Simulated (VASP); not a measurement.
Write the native input for VASP 6.6.1 that does the following.

| Quantity | Value |
| --- | --- |
| Task | relaxation of cell and atoms |
| Functional | PBE |
| Potentials or basis | VASP PAW PBE potentials, release 64 (Sm_3, Se, Au), 4f in core |
| Cutoff | 500 eV |
| k mesh | 4 × 4 × 4 |
| Occupations | gaussian, width 0.1 eV |
| Spin | no spin polarisation |
| Dipole correction | no |
| Mended | yes |
| Further INCAR settings | ALGO = Normal; EDIFF = 1e-07; IBRION = 2; EDIFFG = -0.04; NSW = 90; ISIF = 3 |

The structure of SmAuSe3 lies in POSCAR:

```
SmAuSe3
1.0
    4.8144349000      0.0000000000      0.0000000000
    0.0000000000      4.8144349000      0.0000000000
    0.0000000000      0.0000000000      4.8144349000
Sm Se Au
1 3 1
Direct
    0.0000000000      0.0000000000      0.0000000000
    0.0000000000      0.5000000000      0.5000000000
    0.5000000000      0.0000000000      0.5000000000
    0.5000000000      0.5000000000      0.0000000000
    0.5000000000      0.5000000000      0.5000000000
```

The cell was built from a structure type or drawn by symmetry, and may not be a known phase.

One way to write it, as run:

INCAR

```
PREC = Accurate
ENCUT = 500
EDIFF = 1E-7
ISMEAR = 0
SIGMA = 0.1
LREAL = F
LASPH = T
NELM = 200
ALGO = Normal
ISIF = 3
LWAVE = F
LCHARG = F
GGA = PE
IBRION = 2
NSW = 90
EDIFFG = -0.04
GGA_COMPAT = F
NELMIN = 4
LMAXMIX = 6
```

KPOINTS

```
Automatic mesh
0
Gamma
  4 4 4
```

Potentials or basis: VASP PAW PBE potentials, release 64 (Sm_3, Se, Au), 4f in core.

Command:

```console
$ cat potpaw_PBE.64/Sm_3/POTCAR potpaw_PBE.64/Se/POTCAR potpaw_PBE.64/Au/POTCAR > POTCAR
$ mpirun -np 1 vasp_std > vasp.out
```

Results of the run:

| Quantity | Value |
| --- | --- |
| Relaxed volume | 25.98 Å³/atom |
| Relaxed cell | a = 5.065 Å, b = 5.065 Å, c = 5.065 Å, α = 90.00°, β = 90.00°, γ = 90.00° |
| Space group after relaxing (to 0.1 Å) | Pm-3m (No. 221) |
| Energy gained by relaxing | 147.8 meV/atom |
| Ionic steps | 3 |
| Pressure after relaxing | -0.2 GPa |
| Band gap on the k mesh | zero (bands 20 and 21 overlap by 2.31 eV) |

Caveat: the volume moved by over 15 % at a fixed basis, so the end points are rough; spin-orbit coupling is left out, which moves the levels of the heavy elements; the 4f electrons are frozen in the core, so they carry no moment and show no levels; the run has no spin polarisation.

Run time: 87 s on 1 thread of Intel(R) Xeon(R) Platinum 8259CL CPU @ 2.50GHz (Skylake/Cascade Lake), with other jobs on the host, peak memory 0.23 GiB.
